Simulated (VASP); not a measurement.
# NaTbC (P4/mmm) in VASP: a series of runs

Runs on NaTbC. Level: PBE. Tasks: single point, relaxation of cell and atoms.

Everything below comes from runs of VASP 6.6.1. Logs are shortened: lines on timing, memory, paths and dates and some standing lists are left out, and cuts for length are marked.

## 1. The cell of the first run

Symmetry: P4/mmm, No. 123, tetragonal system. The conventional cell has a = 3.946 Å, b = 3.946 Å, c = 4.500 Å, α = 90.00°, β = 90.00°, γ = 90.00°. Within 3.7 Å of Na (site symmetry 4/mmm) lie 4 C at 2.79 Å and 8 Tb at 3.58 Å. Within 3.0 Å of Tb (site symmetry 4/mmm) lie 2 C at 2.25 Å. C (site symmetry 4/mmm) has 2 Tb at 2.25 Å and 4 Na at 2.79 Å within 3.0 Å.

The cell was generated, and may not be a known phase.

## 2. Single point, PBE

INCAR

```
PREC = Accurate
ENCUT = 800
EDIFF = 1E-6
ISMEAR = 0
SIGMA = 0.1
LREAL = F
LASPH = T
NELM = 300
ALGO = All
ISIF = 2
LWAVE = F
LCHARG = F
GGA = PE
NBANDS = 22
GGA_COMPAT = F
LMAXMIX = 6
ISEARCH = 1
KPAR = 4
```

KPOINTS

```
Automatic mesh
0
Gamma
  12 12 10
```

POSCAR

```
NaTbC
1.0
    3.9460980776      0.0000000000      0.0000000000
    0.0000000000      3.9460980776      0.0000000000
    0.0000000000      0.0000000000      4.5001029201
Na Tb C
1 1 1
Direct
    0.0000000000      0.0000000000      0.0000000000
    0.5000000000      0.5000000000      0.5000000000
    0.5000000000      0.5000000000      0.0000000000
```

Potentials or basis: VASP PAW PBE potentials, release 64 (Na_pv, Tb, C).

Launch:

```console
$ cat potpaw_PBE.64/Na_pv/POTCAR potpaw_PBE.64/Tb/POTCAR potpaw_PBE.64/C/POTCAR > POTCAR
$ mpirun -np 4 vasp_std > vasp.out
```

OUTCAR:

```text
PREC = Accurate
   ENCUT = 800
   EDIFF = 1E-6
   ISMEAR = 0
   LREAL = F
   LASPH = T
   NELM = 300
   ISIF = 2
   GGA = PE

 ion  position               nearest neighbor table
   1  0.000  0.000  0.000-
   2  0.500  0.500  0.500-   3 2.25   3 2.25
   3  0.500  0.500  0.000-   2 2.25   2 2.25

  LATTYP: Found a simple tetragonal cell.
 ALAT       =     3.9460980776
 C/A-ratio  =     1.1403930748

  Lattice vectors:

 A1 = (   3.9460980776,   0.0000000000,   0.0000000000)
 A2 = (   0.0000000000,   3.9460980776,   0.0000000000)
 A3 = (   0.0000000000,   0.0000000000,   4.5001029201)

Analysis of symmetry for initial positions (statically):
=====================================================================
 Subroutine PRICEL returns:
 Original cell was already a primitive cell.

 Routine SETGRP: Setting up the symmetry group for a
 simple tetragonal supercell.

 Subroutine GETGRP returns: Found 16 space group operations
 (whereof 16 operations were pure point group operations)
 out of a pool of 16 trial point group operations.

The static configuration has the point symmetry D_4h.

Analysis of symmetry for dynamics (positions and initial velocities):
=====================================================================
 Subroutine PRICEL returns:
 Original cell was already a primitive cell.

 Routine SETGRP: Setting up the symmetry group for a
 simple tetragonal supercell.

 Subroutine GETGRP returns: Found 16 space group operations
 (whereof 16 operations were pure point group operations)
 out of a pool of 16 trial point group operations.

The dynamic configuration has the point symmetry D_4h.

 Subroutine INISYM returns: Found 16 space group operations
 (whereof 16 operations are pure point group operations),
 and found     1 'primitive' translations

----------------------------------------------------------------------------------------

                                     Primitive cell

  volume of cell :      70.0742

  direct lattice vectors                    reciprocal lattice vectors
     3.946098078  0.000000000  0.000000000     0.253414887  0.000000000  0.000000000
     0.000000000  3.946098078  0.000000000     0.000000000  0.253414887  0.000000000
     0.000000000  0.000000000  4.500102920     0.000000000  0.000000000  0.222217140

  length of vectors
     3.946098078  3.946098078  4.500102920     0.253414887  0.253414887  0.222217140

[... 73 lines left out ...]
   PREC   = accura    normal or accurate (medium, high low for compatibility)
   ISTART =      0    job   : 0-new  1-cont  2-samecut
   ICHARG =      2    charge: 1-file 2-atom 10-const
   ISPIN  =      1    spin polarized calculation?
   LNONCOLLINEAR =      F non collinear calculations
   LSORBIT =      F    spin-orbit coupling
   LASPH  =      T    aspherical Exc in radial PAW
   ENCUT  =  800.0 eV  58.80 Ry    7.67 a.u.   9.10  9.10 10.38*2*pi/ulx,y,z
   NELM   =    300;   NELMIN=  2; NELMDL= -5     # of ELM steps
   EDIFF  = 0.1E-05   stopping-criterion for ELM
   LREAL  =      F    real-space projection
[... 7 lines left out ...]
   TEBEG  =    0.0;   TEEND  =   0.0 temperature during run
   PSTRESS=    0.0 pullay stress
   NELECT =      30.0000    total number of electrons
   NUPDOWN=      -1.0000    fix difference up-down
   EMIN   =  10.00;   EMAX   =-10.00  energy-range for DOS
   EFERMI =   0.00;   METHOD = LEGACY
   ISMEAR =     0;   SIGMA  =   0.10  broadening in eV -4-tet -1-fermi 0-gaus
   EFERMI_NEDOS =   21; number of points for ismear=-14 and -15
   IALGO  =     58    algorithm
   IMIX   =      4    mixing-type and parameters
     AMIX     =   0.40;   BMIX     =  1.00
     AMIX_MAG =   1.60;   BMIX_MAG =  1.00
  volume/ion in A,a.u.               =      23.36       157.63
  Fermi-wavevector in a.u.,A,eV,Ry     =   1.233850  2.331639 20.713331  1.522387
  Thomas-Fermi vector in A             =   2.368564
   LORBIT       =      0    0 simple, 1 ext, 2 COOP (PROOUT), +10 PAW based schemes
   GGA     = PE    functional components
   LHFCALC =     F    Hartree Fock is set to
   AEXX    =    0.0000 exact exchange contribution
   IVDW    =     0    specifies the selected vdW correction
   LEPSILON=     F    determine dielectric tensor
   LRPA    =     F    only Hartree local field effects (RPA)
 non-spin polarized calculation
 Gauss-broadening in eV      SIGMA  =   0.10
  energy-cutoff  :      800.00
  volume of cell :       70.07
 maximum number of plane-waves:      3640
   NGX = 19   NGY = 19   NGZ = 21

 number of electron      30.0000004 magnetization

 Free energy of the ion-electron system (eV)
  ---------------------------------------------------
  ext. energy  EPLUGINS =         0.00000000
  ---------------------------------------------------
  free energy    TOTEN  =       -12.53138514 eV

  energy without entropy =      -12.34002252  energy(sigma->0) =      -12.43570383

 E-fermi :   1.5412     XC(G=0):  -8.8845

 val. band max:        1.5381806717   @ k =   0.1667   0.0000   0.4000
 cond. band min:       1.5387319319   @ k =   0.1667   0.0000   0.2000
 fundamental gap:      0.0005512602
 Fermi energy:         1.5412007962

 k-point     1 :       0.0000    0.0000    0.0000
  band No.  band energies     occupation
      1     -41.8269      2.00000
      2     -21.8620      2.00000
      3     -21.7477      2.00000
      4     -21.7477      2.00000
      5     -19.1144      2.00000
      6     -18.9447      2.00000
[... 589 lines left out ...]
     21       4.6720      0.00000
     22       4.8412      0.00000

 [... further k-points ...]

------------------------ aborting loop because EDIFF is reached ----------------------------------------

  FORCE on cell =-STRESS in cart. coord.  units (eV):
  Direction    XX          YY          ZZ          XY          YZ          ZX
  --------------------------------------------------------------------------------------
  -------------------------------------------------------------------------------------
  Total        0.1726543      0.1726543     -3.2594697      0.0000000      0.0000000     -0.0000000
  in kB        3.9475695      3.9475695    -74.5245458      0.0000000      0.0000000     -0.0000000
  external PRESSURE =     -22.2098022 kB  Pullay stress =       0.0000000 kB

 VOLUME and BASIS-vectors are now :
 -----------------------------------------------------------------------------
  energy-cutoff  :      800.00
  volume of cell :       70.07
      direct lattice vectors                 reciprocal lattice vectors
     3.946098078  0.000000000  0.000000000     0.253414887  0.000000000  0.000000000
     0.000000000  3.946098078  0.000000000     0.000000000  0.253414887  0.000000000
     0.000000000  0.000000000  4.500102920     0.000000000  0.000000000  0.222217140

 POSITION                                       TOTAL-FORCE (eV/Angst)
 -----------------------------------------------------------------------------------
      0.00000      0.00000      0.00000         0.000000      0.000000      0.000000
      1.97305      1.97305      2.25005         0.000000      0.000000      0.000000
      1.97305      1.97305      0.00000         0.000000      0.000000      0.000000
 -----------------------------------------------------------------------------------
    total drift:                                0.000000      0.000000      0.000000

  FREE ENERGIE OF THE ION-ELECTRON SYSTEM (eV)
  ---------------------------------------------------
  free  energy   TOTEN  =       -12.5313851381 eV

  energy  without entropy=      -12.3400201373  energy(sigma->0) =      -12.43570264
```

OSZICAR:

```text
N       E                     dE             d eps       ncg     rms           ort
DAV:   1     0.248912982401E+03    0.24891E+03   -0.16895E+04  3696   0.857E+03
DAV:   2     0.377206361685E+02   -0.21119E+03   -0.19041E+03  3696   0.631E+02
DAV:   3    -0.116656261147E+02   -0.49386E+02   -0.45969E+02  3696   0.195E+02
[... 14 lines left out ...]
CGA: 179    -0.125313787814E+02   -0.17644E-04   -0.17750E-04  3696   0.378E-04   0.929E-06
CGA: 180    -0.125313812013E+02   -0.24199E-05   -0.24106E-05  3696   0.139E-04  -0.112E-06
CGA: 181    -0.125313833793E+02   -0.21780E-05   -0.21779E-05  3696   0.263E-04   0.616E-06
CGA: 182    -0.125313848079E+02   -0.14286E-05   -0.13626E-05  3696   0.333E-05  -0.580E-06
CGA: 183    -0.125313851381E+02   -0.33023E-06   -0.34357E-06  3696   0.390E-05   0.332E-06
   1 F= -.12531385E+02 E0= -.12435703E+02  d E =-.191365E+00
```

stdout:

```text
POSCAR found type information on POSCAR NaTbC
 POSCAR found :  3 types and       3 ions
 scaLAPACK will be used
 LDA part: xc-table for (Slater+PW92), standard interpolation
 POSCAR, INCAR and KPOINTS ok, starting setup
 FFT: planning ... GRIDC
 FFT: planning ... GRID_SOFT
[... 95 lines left out ...]
 gam= 1.828 trial= 0.085  step=  0.0463 mean=  0.0848
 gam= 0.338 g(H,U,f)=  0.394E-01 0.374E-01 0.150E-01 ort(H,U,f) =-0.408E-01 0.454E-01-0.470E-02
 gam= 0.338 trial= 0.081  step=  0.0474 mean=  0.0809
 gam= 0.670 g(H,U,f)=  0.360E-01 0.175E-01 0.797E-02 ort(H,U,f) = 0.140E-01-0.196E-01 0.562E-02
 gam= 0.670 trial= 0.078  step=  0.0981 mean=  0.0776
 gam= 1.817 g(H,U,f)=  0.326E-01 0.685E-01 0.107E-01 ort(H,U,f) = 0.349E-01-0.258E-01-0.899E-02
 gam= 1.817 trial= 0.080  step=  0.0819 mean=  0.0796
 gam= 1.167 g(H,U,f)=  0.201E-01 0.573E-01 0.530E-01 o
```

It took 17 min on 4 MPI ranks of Intel Xeon Platinum 8259CL at 2.50GHz (Skylake/Cascade Lake), shared host; peak memory 1.1 GiB.

Results:

```
Free energy            : -12.5314 eV
Pressure               : -2.2 GPa
Band gap on the k mesh : zero (bands 15 and 16 overlap by 0.15 eV)
```

Levels at points of the mesh, in eV from the Fermi level:
| k point | band 13 | band 14 | band 15 | band 16 | band 17 | band 18 |
| --- | --- | --- | --- | --- | --- | --- |
| (0.00, 0.00, 0.00) | -0.07 | -0.01 | -0.01 | 0.01 | 1.09 | 1.09 |
| (0.50, 0.00, 0.00) | -0.09 | -0.07 | 0.03 | 0.04 | 0.25 | 1.20 |
| (0.50, 0.50, 0.00) | -0.11 | -0.08 | -0.08 | 0.07 | 0.27 | 0.27 |
| (0.00, 0.00, 0.50) | -0.22 | -0.10 | -0.10 | -0.08 | -0.02 | 0.01 |
| (0.50, 0.00, 0.50) | -0.10 | -0.10 | -0.09 | -0.05 | 0.05 | 0.06 |
| (0.50, 0.50, 0.50) | -0.16 | -0.14 | 0.03 | 0.03 | 0.03 | 0.07 |

Caveat: the stress differs along the axes, from -7 to 0 GPa; spin-orbit coupling is left out, which moves the levels of the heavy elements; semilocal functionals describe open f shells poorly, which spoils levels, moments and volumes.

## 3. Relaxation of cell and atoms, PBE

This run uses another cell than the first one, of 23.85 Å³/atom.

INCAR

```
PREC = Accurate ; ENCUT = 800
EDIFF = 1E-7 ; ISMEAR = 0
SIGMA = 0.1 ; LREAL = False
LASPH = True ; NELM = 300
ALGO = All ; ISIF = 3
LWAVE = False ; LCHARG = False
GGA = PE ; IBRION = 2
NSW = 90 ; EDIFFG = -0.04
GGA_COMPAT = False ; NELMIN = 4
LMAXMIX = 6 ; ISEARCH = 1
KPAR = 4
```

KPOINTS

```
regular mesh
0
Gamma
  4 4 6
```

POSCAR

```
NaTbC
1.0
    4.4915527600      0.0000000000      0.0000000000
    0.0000000000      4.4915527600      0.0000000000
    0.0000000000      0.0000000000      3.5473588900
Na Tb C
1 1 1
Direct
    0.0000000000      0.0000000000      0.0000000000
    0.5000000000      0.5000000000      0.5000000000
    0.5000000000      0.5000000000      0.0000000000
```

Potentials or basis: VASP PAW PBE potentials, release 64 (Na_pv, Tb, C).

Launch:

```console
$ cat potpaw_PBE.64/Na_pv/POTCAR potpaw_PBE.64/Tb/POTCAR potpaw_PBE.64/C/POTCAR > POTCAR
$ mpirun -np 4 vasp_std > vasp.out
```

Wall time 30 min (4 MPI ranks of AMD EPYC 7R43 (Zen 3), shared host); peak memory 0.32 GiB.

It converged, with:

```yaml
Free_energy: -12.6218 eV
Relaxed_volume: 23.20 Å³/atom
Relaxed_cell: a = 4.031 Å, b = 4.031 Å, c = 4.284 Å, α = 90.00°, β = 90.00°, γ = 90.00°
Space_group_after_relaxing_to_0.1_Å: P4/mmm (No. 123)
Energy_gained_by_relaxing: 616.0 meV/atom
Ionic_steps: 9
Pressure_after_relaxing: 0.0 GPa
Band_gap_on_the_k_mesh: zero (bands 15 and 16 overlap by 0.13 eV)
```

Step by step:
```csv
step,energy change (eV),largest force (eV/Å),pressure (GPa),volume (Å³)
1,0.0000,0.0000,15.83,71.56
2,-1.1201,0.0000,-6.56,95.51
3,-1.6887,0.0000,-1.80,84.47
4,-1.7414,0.0000,-1.54,81.19
5,-1.8411,0.0000,-0.18,71.73
6,-1.8459,0.0000,0.63,68.43
7,-1.8467,0.0000,0.38,69.35
8,-1.8466,0.0000,-0.40,69.87
9,-1.8481,0.0000,-0.01,69.61
```

Final structure:
```xyz
3
Lattice="4.0308 0.0000 0.0000 0.0000 4.0308 0.0000 0.0000 0.0000 4.2844" Properties=species:S:1:pos:R:3 pbc="T T T"
Na    0.0000    0.0000    0.0000
Tb    2.0154    2.0154    2.1422
C     2.0154    2.0154    0.0000
```

Levels at points of the mesh, in eV from the Fermi level:
```
           k point  band 12  band 13  band 14  band 15  band 16  band 17  band 18  band 19
(0.00, 0.00, 0.00)    -0.60    -0.06    -0.01    -0.01     0.01     1.14     1.14     1.18
(0.50, 0.00, 0.00)    -0.13    -0.07    -0.07     0.03     0.03     0.16     1.26     2.86
(0.50, 0.50, 0.00)    -0.29    -0.09    -0.06    -0.06     0.06     0.32     0.32     2.91
(0.00, 0.00, 0.50)    -0.94    -0.27    -0.10    -0.10    -0.07    -0.03     0.00     0.00
(0.50, 0.00, 0.50)    -0.15    -0.11    -0.10    -0.09    -0.04     0.04     0.05     0.60
(0.50, 0.50, 0.50)    -0.15    -0.15    -0.13     0.02     0.03     0.03     0.05     0.43
```

Caveat: a cell axis changed by over 15 % at a fixed basis, so the end point is rough; spin-orbit coupling is left out, which moves the levels of the heavy elements; semilocal functionals describe open f shells poorly, which spoils levels, moments and volumes.
